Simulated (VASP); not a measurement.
# Cr (P6_3/mmc) in VASP: further runs

Cr is run at these levels: PBE; tasks: relaxation of shape and atoms at fixed volume.

All numbers are computed with VASP 6.6.1; they aren't measurements. Logs are shortened: lines on timing, memory, paths and dates and some standing lists are left out, and cuts for length are marked.

## 1. The cell of the first run

Symmetry: P6_3/mmc, No. 194, hexagonal system. Conventional cell: a = 1.908 Å, b = 1.908 Å, c = 3.406 Å, α = 90.00°, β = 90.00°, γ = 120.00°. Cr (site symmetry -6m2) has 12 Cr at 1.91 to 2.03 Å within 2.5 Å.

## 2. Relaxation of shape and atoms at fixed volume, PBE

INCAR

```
SYSTEM = Cr
PREC = Accurate
ENCUT = 600
EDIFF = 1E-6
ISMEAR = -1
SIGMA = 0.1
LREAL = .False.
LASPH = .True.
NELM = 100
ALGO = Normal
ISIF = 4
LWAVE = .False.
LCHARG = .False.
GGA = PE
IBRION = 2
NSW = 50
EDIFFG = -0.005
```

KPOINTS

```
Automatic mesh
0
Gamma
  17 17 9
  0 0 0
```

POSCAR

```
Cr
1.0
    1.9077532934      0.0000000000      0.0000000000
   -0.9538766467      1.6521628163      0.0000000000
    0.0000000000      0.0000000000      3.4058762399
Cr
2
Direct
    0.3333333333      0.6666666667      0.2500000000
    0.6666666667      0.3333333333      0.7500000000
```

Potentials or basis: VASP PAW PBE potentials, release 64 (Cr_pv).

Run with:

```sh
$ cat potpaw_PBE.64/Cr_pv/POTCAR > POTCAR
$ mpirun -np 1 vasp_std > vasp.out
```

OUTCAR:

```text
SYSTEM = Cr
   PREC = Accurate
   ENCUT = 600
   EDIFF = 1E-6
   ISMEAR = -1
   LREAL = .False.
   LASPH = .True.
   NELM = 100
   ISIF = 4
   GGA = PE
   IBRION = 2
   NSW = 50
   EDIFFG = -0.005

 ion  position               nearest neighbor table
   1  0.333  0.667  0.250-   2 2.03   2 2.03   2 2.03   2 2.03   2 2.03   2 2.03   2 2.78   2 2.78
                             2 2.78   2 2.78   2 2.78   2 2.78
   2  0.667  0.333  0.750-   1 2.03   1 2.03   1 2.03   1 2.03   1 2.03   1 2.03   1 2.78   1 2.78
                             1 2.78   1 2.78   1 2.78   1 2.78

  LATTYP: Found a hexagonal cell.
 ALAT       =     1.9077532934
 C/A-ratio  =     1.7852812791

  Lattice vectors:

 A1 = (   1.9077532934,   0.0000000000,   0.0000000000)
 A2 = (  -0.9538766467,   1.6521628163,   0.0000000000)
 A3 = (   0.0000000000,   0.0000000000,   3.4058762399)

Analysis of symmetry for initial positions (statically):
=====================================================================
 Subroutine PRICEL returns:
 Original cell was already a primitive cell.

 Routine SETGRP: Setting up the symmetry group for a
 hexagonal supercell.

 Subroutine GETGRP returns: Found 24 space group operations
 (whereof 12 operations were pure point group operations)
 out of a pool of 24 trial point group operations.

The static configuration has the point symmetry D_3d.
 The point group associated with its full space group is D_6h.

Analysis of symmetry for dynamics (positions and initial velocities):
=====================================================================
 Subroutine PRICEL returns:
 Original cell was already a primitive cell.

 Routine SETGRP: Setting up the symmetry group for a
 hexagonal supercell.

 Subroutine GETGRP returns: Found 24 space group operations
 (whereof 12 operations were pure point group operations)
 out of a pool of 24 trial point group operations.

The dynamic configuration has the point symmetry D_3d.
 The point group associated with its full space group is D_6h.

 Subroutine INISYM returns: Found 24 space group operations
 (whereof 12 operations are pure point group operations),
 and found     1 'primitive' translations

----------------------------------------------------------------------------------------

                                     Primitive cell

  volume of cell :      10.7350

  direct lattice vectors                    reciprocal lattice vectors
     1.907753293  0.000000000  0.000000000     0.524176791  0.302633612  0.000000000
    -0.953876647  1.652162816  0.000000000     0.000000000  0.605267223  0.000000000
     0.000000000  0.000000000  3.405876240     0.000000000  0.000000000  0.293610199

  length of vectors
     1.907753293  1.907753293  3.405876240     0.605267223  0.605267223  0.293610199

  position of ions in fractional coordinates (direct lattice)
     0.333333333  0.666666667  0.250000000
     0.666666667  0.333333333  0.750000000

  ion indices of the primitive-cell ions
   primitive index   ion index
                 1           1
                 2           2

----------------------------------------------------------------------------------------

 KPOINTS: Automatic mesh

Automatic generation of k-mesh.
 Grid dimensions read from file:
 generate k-points for:   17   17    9

 Generating k-lattice:

  Cartesian coordinates                     Fractional coordinates (reciprocal lattice)
     0.030833929  0.017801977  0.000000000     0.058823529  0.000000000  0.000000000
     0.000000000  0.035603954  0.000000000     0.000000000  0.058823529  0.000000000
     0.000000000  0.000000000  0.032623355     0.000000000  0.000000000  0.111111111

  Length of vectors
     0.035603954  0.035603954  0.032623355

  Shift w.r.t. Gamma in fractional coordinates (k-lattice)
     0.000000000  0.000000000  0.000000000

 Subroutine IBZKPT returns following result:
 ===========================================

 Found    165 irreducible k-points:

 Following reciprocal coordinates:
            Coordinates               Weight
  0.000000  0.000000  0.000000      1.000000
  0.058824  0.000000  0.000000      6.000000
  0.117647  0.000000  0.000000      6.000000
  0.176471  0.000000  0.000000      6.000000
  0.235294  0.000000  0.000000      6.000000
  0.294118  0.000000  0.000000      6.000000
[... 16 lines left out ...]
  0.411765  0.117647  0.000000     12.000000
  0.176471  0.176471  0.000000      6.000000
 [... further k-points ...]
   k-points           NKPTS =    165   k-points in BZ     NKDIM =    165   number of bands    NBANDS=     16
   number of dos      NEDOS =    301   number of ions     NIONS =      2
   total plane-waves  NPLWV =   7168
   dimension x,y,z NGX =    16 NGY =   16 NGZ =   28
   dimension x,y,z NGXF=    32 NGYF=   32 NGZF=   56
   ions per type =               2
   NGX,Y,Z   is equivalent  to a cutoff of  13.94, 13.94, 13.67 a.u.
   NGXF,Y,Z  is equivalent  to a cutoff of  27.89, 27.89, 27.33 a.u.
 SYSTEM =  Cr
   PREC   = accura    normal or accurate (medium, high low for compatibility)
   ISTART =      0    job   : 0-new  1-cont  2-samecut
   ICHARG =      2    charge: 1-file 2-atom 10-const
   ISPIN  =      1    spin polarized calculation?
   LNONCOLLINEAR =      F non collinear calculations
   LSORBIT =      F    spin-orbit coupling
   LASPH  =      T    aspherical Exc in radial PAW
   ENCUT  =  600.0 eV  44.10 Ry    6.64 a.u.   3.81  3.81  6.80*2*pi/ulx,y,z
   NELM   =    100;   NELMIN=  2; NELMDL= -5     # of ELM steps
   EDIFF  = 0.1E-05   stopping-criterion for ELM
   LREAL  =      F    real-space projection
   EDIFFG = -.5E-02   stopping-criterion for IOM
   NSW    =     50    number of steps for IOM
   IBRION =      2    ionic relax: 0-MD 1-quasi-New 2-CG
   NFREE  =      1    steps in history (QN), initial steepest desc. (CG)
   ISIF   =      4    stress and relaxation
   ISYM   =      2    0-nonsym 1-usesym 2-fastsym
   POTIM  = 0.5000    time-step for ionic-motion
   TEBEG  =    0.0;   TEEND  =   0.0 temperature during run
   PSTRESS=    0.0 pullay stress
   NELECT =      24.0000    total number of electrons
   NUPDOWN=      -1.0000    fix difference up-down
   EMIN   =  10.00;   EMAX   =-10.00  energy-range for DOS
   EFERMI =   0.00;   METHOD = LEGACY
   ISMEAR =    -1;   SIGMA  =   0.10  broadening in eV -4-tet -1-fermi 0-gaus
   EFERMI_NEDOS =   21; number of points for ismear=-14 and -15
   IALGO  =     38    algorithm
   IMIX   =      4    mixing-type and parameters
     AMIX     =   0.40;   BMIX     =  1.00
     AMIX_MAG =   1.60;   BMIX_MAG =  1.00
  volume/ion in A,a.u.               =       5.37        36.22
  Fermi-wavevector in a.u.,A,eV,Ry     =   2.140641  4.045226 62.346602  4.582346
  Thomas-Fermi vector in A             =   3.119794
   LORBIT       =      0    0 simple, 1 ext, 2 COOP (PROOUT), +10 PAW based schemes
   GGA     = PE    functional components
   LHFCALC =     F    Hartree Fock is set to
   AEXX    =    0.0000 exact exchange contribution
   IVDW    =     0    specifies the selected vdW correction
   LEPSILON=     F    determine dielectric tensor
   LRPA    =     F    only Hartree local field effects (RPA)
 conjugate gradient relaxation of ions
 non-spin polarized calculation
  energy-cutoff  :      600.00
  volume of cell :       10.74
 maximum number of plane-waves:       372
 NGX is ok and might be reduce to    16
   NGX =  7   NGY =  7   NGZ = 13

--------------------------------------- Ionic step        1  -------------------------------------------

 number of electron      23.9999998 magnetization

 Free energy of the ion-electron system (eV)
  ---------------------------------------------------
  ext. energy  EPLUGINS =         0.00000000
  ---------------------------------------------------
  free energy    TOTEN  =         0.99754419 eV

  energy without entropy =        1.04997976  energy(sigma->0) =        1.02376198

------------------------ aborting loop because EDIFF is reached ----------------------------------------

  FORCE on cell =-STRESS in cart. coord.  units (eV):
  Direction    XX          YY          ZZ          XY          YZ          ZX
  --------------------------------------------------------------------------------------
  -------------------------------------------------------------------------------------
  Total       64.7915088     64.7915088     54.7666522      0.0000000      0.0000000      0.0000000
  in kB     9669.9617821   9669.9617828   8173.7783725      0.0000000      0.0000000      0.0000000
  external PRESSURE =    9171.2339791 kB  Pullay stress =       0.0000000 kB
[... 89 lines left out ...]
  FREE ENERGIE OF THE ION-ELECTRON SYSTEM (eV)
  ---------------------------------------------------
  free  energy   TOTEN  =         0.6726089173 eV

  energy  without entropy=        0.7198537098  energy(sigma->0) =        0.69623131

[... ionic steps 4 to 16 ...]

--------------------------------------- Ionic step       17  -------------------------------------------

 number of electron      24.0000005 magnetization

------------------------ aborting loop because EDIFF is reached ----------------------------------------

  FORCE on cell =-STRESS in cart. coord.  units (eV):
  Direction    XX          YY          ZZ          XY          YZ          ZX
  --------------------------------------------------------------------------------------
  -------------------------------------------------------------------------------------
  Total       60.3153768     60.3153770     60.2824815     -0.0000000     -0.0000000      0.0000000
  in kB     9001.9108842   9001.9109169   8997.0013392     -0.0000000     -0.0000000      0.0000000
  external PRESSURE =    9000.2743801 kB  Pullay stress =       0.0000000 kB
[... 57 lines left out ...]
  energy  without entropy=        0.7199872858  energy(sigma->0) =        0.69617102

--------------------------------------- Ionic step       19  -------------------------------------------

 number of electron      24.0000005 magnetization

 Free energy of the ion-electron system (eV)
  ---------------------------------------------------
  ext. energy  EPLUGINS =         0.00000000
  ---------------------------------------------------
  free energy    TOTEN  =         0.67234627 eV

  energy without entropy =        0.72007788  energy(sigma->0) =        0.69621208

 E-fermi :  26.0661     XC(G=0): -18.7166

 val. band max:       26.0320477246   @ k =   0.2941   0.1176   0.3333
 cond. band min:      26.0775626231   @ k =   0.2941   0.0588   0.0000
 fundamental gap:      0.0455148985
 Fermi energy:        26.0661281466

 k-point     1 :       0.0000    0.0000    0.0000
  band No.  band energies     occupation
      1     -22.1213      2.00000
      2     -15.2241      2.00000
      3     -15.2241      2.00000
      4     -14.2696      2.00000
      5     -14.2696      2.00000
      6     -14.0981      2.00000
[... 8 lines left out ...]
     15      26.5887      0.01070
     16      31.3020      0.00000
[... 420 lines left out ...]
  band No.  band energies     occupation
      1     -20.1838      2.00000
      2     -18.6705      2.00000
      3     -18.6610      2.00000
      4     -16.3985      2.00000
      5     -15.3784      2.00000
      6     -15.0419      2.00000
[... 8 lines left out ...]
     15      29.6524      0.00000
     16      32.3296      0.00000

 [... further k-points ...]

------------------------ aborting loop because EDIFF is reached ----------------------------------------

  FORCE on cell =-STRESS in cart. coord.  units (eV):
  Direction    XX          YY          ZZ          XY          YZ          ZX
  --------------------------------------------------------------------------------------
  -------------------------------------------------------------------------------------
  Total       60.3064625     60.3064628     60.3057930     -0.0000000     -0.0000000      0.0000000
  in kB     9000.5804503   9000.5804895   9000.4805259     -0.0000000     -0.0000000      0.0000000
  external PRESSURE =    9000.5471552 kB  Pullay stress =       0.0000000 kB
[... 17 lines left out ...]
  FREE ENERGIE OF THE ION-ELECTRON SYSTEM (eV)
  ---------------------------------------------------
  free  energy   TOTEN  =         0.6723462746 eV

  energy  without entropy=        0.7200778818  energy(sigma->0) =        0.69621208

 reached required accuracy - stopping structural energy minimisation
```

Run time: 1.9 min. Hardware: 1 thread of Intel Xeon Platinum 8559C (Emerald Rapids), shared host; peak memory 0.15 GiB.

The run converged, but its numbers aren't listed here, since they failed a check.

Caveat: the run has no spin polarisation.

## 3. Relaxation of shape and atoms at fixed volume, PBE

This run uses another cell than the first one, of 6.20 Å³/atom, 1.156 times its volume.

INCAR

```
PREC = Accurate
ENCUT = 600
EDIFF = 1E-6
ISMEAR = -1
SIGMA = 0.1
LREAL = F
LASPH = T
NELM = 80
ALGO = Normal
ISIF = 4
LWAVE = F
LCHARG = F
GGA = PE
IBRION = 2
NSW = 50
EDIFFG = -0.005
```

KPOINTS

```
Automatic mesh
0
Gamma
  17 17 9
```

POSCAR

```
Cr
1.0
    2.0019465985      0.0000000000      0.0000000000
   -1.0009732992      1.7337366113      0.0000000000
    0.0000000000      0.0000000000      3.5740377841
Cr
2
Direct
    0.3333333333      0.6666666667      0.2500000000
    0.6666666667      0.3333333333      0.7500000000
```

Potentials or basis: VASP PAW PBE potentials, release 64 (Cr_pv).

Run with:

```sh
$ cat potpaw_PBE.64/Cr_pv/POTCAR > POTCAR
$ mpirun -np 1 vasp_std > vasp.out
```

Wall time 44 s (1 thread of Intel Xeon Platinum 8559C (Emerald Rapids), shared host); peak memory 0.15 GiB.

It converged, with:

| Item | Value |
| --- | --- |
| Free energy | -6.7221 eV |
| Energy gained by relaxing | 85.4 meV/atom |
| Ionic steps | 4 |
| Pressure after relaxing | 551.9 GPa |
| Band gap on the k mesh | zero (band 12 reaches 24.17 eV, above the bottom of band 13 at 20.73 eV) |

The path:
```
step  energy change (eV)  largest force (eV/Å)  pressure (GPa)  volume (Å³)
   1              0.0000                0.0000          564.39        12.40
   2             -0.1605                0.0000          552.09        12.40
   3             -0.1708                0.0000          551.86        12.40
   4             -0.1708                0.0000          551.86        12.40
```

Final structure:
```
CELL_PARAMETERS angstrom
2.07262 0.00000 0.00000
-1.03631 1.79494 0.00000
0.00000 0.00000 3.33445
ATOMIC_POSITIONS crystal
Cr 0.33333 0.66667 0.25000
Cr 0.66667 0.33333 0.75000
```

Levels at points of the mesh, in eV from the Fermi level:
```csv
k point,band 10,band 11,band 12,band 13,band 14,band 15
"(0.00, 0.00, 0.00)",-1.81,-1.64,-0.48,-0.48,0.74,0.74
```

Caveat: the run has no spin polarisation. Spin polarisation is off, so any magnetic state and its effect on volume and gap are missing.

## 4. Relaxation of shape and atoms at fixed volume, PBE

This run uses another cell than the first one, of 7.16 Å³/atom, 1.333 times its volume.

INCAR

```
SYSTEM = Cr
PREC = Accurate
ENCUT = 600
EDIFF = 1E-6
ISMEAR = -1
SIGMA = 0.1
LREAL = .FALSE.
LASPH = .TRUE.
NELM = 60
ALGO = Normal
ISIF = 4
LWAVE = .FALSE.
LCHARG = .FALSE.
GGA = PE
IBRION = 2
NSW = 50
EDIFFG = -0.005
```

KPOINTS

```
Automatic mesh
0
G
  17 17 9
  0 0 0
```

POSCAR

```
Cr
1.0
    2.0997541946      0.0000000000      0.0000000000
   -1.0498770973      1.8184404742      0.0000000000
    0.0000000000      0.0000000000      3.7486518543
Cr
2
Direct
    0.3333333333      0.6666666667      0.2500000000
    0.6666666667      0.3333333333      0.7500000000
```

Run with:

```sh
$ cat potpaw_PBE.64/Cr_pv/POTCAR > POTCAR
$ mpirun -np 1 vasp_std > vasp.out
```

Run time: 2.2 min. Hardware: 1 thread of Intel Xeon Platinum 8559C (Emerald Rapids), shared host; peak memory 0.16 GiB.

Results (log left out):

| Item | Value |
| --- | --- |
| Free energy | -11.8307 eV |
| Energy gained by relaxing | 27.2 meV/atom |
| Ionic steps | 20 |
| Pressure after relaxing | 327.3 GPa |
| Band gap on the k mesh | zero (band 12 reaches 20.86 eV, above the bottom of band 13 at 17.91 eV) |

The path:
```
step  energy change (eV)  largest force (eV/Å)  pressure (GPa)  volume (Å³)
   1              0.0000                0.0000          333.79        14.31
   2             -0.0543                0.0000          327.72        14.31
   3             -0.0543                0.0000          327.69        14.31
   4             -0.0543                0.0000          327.69        14.31
   5             -0.0543                0.0000          327.70        14.31
   6             -0.0543                0.0000          327.70        14.31
   7             -0.0543                0.0000          327.70        14.31
   8             -0.0543                0.0000          327.70        14.31
   9             -0.0543                0.0000          327.69        14.31
  10             -0.0543                0.0000          327.69        14.31
  11             -0.0543                0.0000          327.69        14.31
  12             -0.0543                0.0000          327.69        14.31
  13             -0.0543                0.0000          327.69        14.31
  14             -0.0543                0.0000          327.69        14.31
  15             -0.0543                0.0000          327.68        14.31
  16             -0.0543                0.0000          327.67        14.31
  17             -0.0543                0.0000          327.64        14.31
  18             -0.0543                0.0000          327.59        14.31
  19             -0.0543                0.0000          327.51        14.31
  20             -0.0544                0.0000          327.32        14.31
```

Final structure:
```
CELL_PARAMETERS angstrom
2.16047 0.00000 0.00000
-1.08023 1.87102 0.00000
0.00000 0.00000 3.54092
ATOMIC_POSITIONS crystal
Cr 0.33333 0.66667 0.25000
Cr 0.66667 0.33333 0.75000
```

Levels at points of the mesh, in eV from the Fermi level:
| k point | band 8 | band 9 | band 10 | band 11 | band 12 | band 13 | band 14 | band 15 | band 16 |
| --- | --- | --- | --- | --- | --- | --- | --- | --- | --- |
| (0.00, 0.00, 0.00) | -6.58 | -1.42 | -1.24 | -1.24 | -0.23 | -0.23 | 1.00 | 1.00 | 3.29 |

Caveat: the run has no spin polarisation.
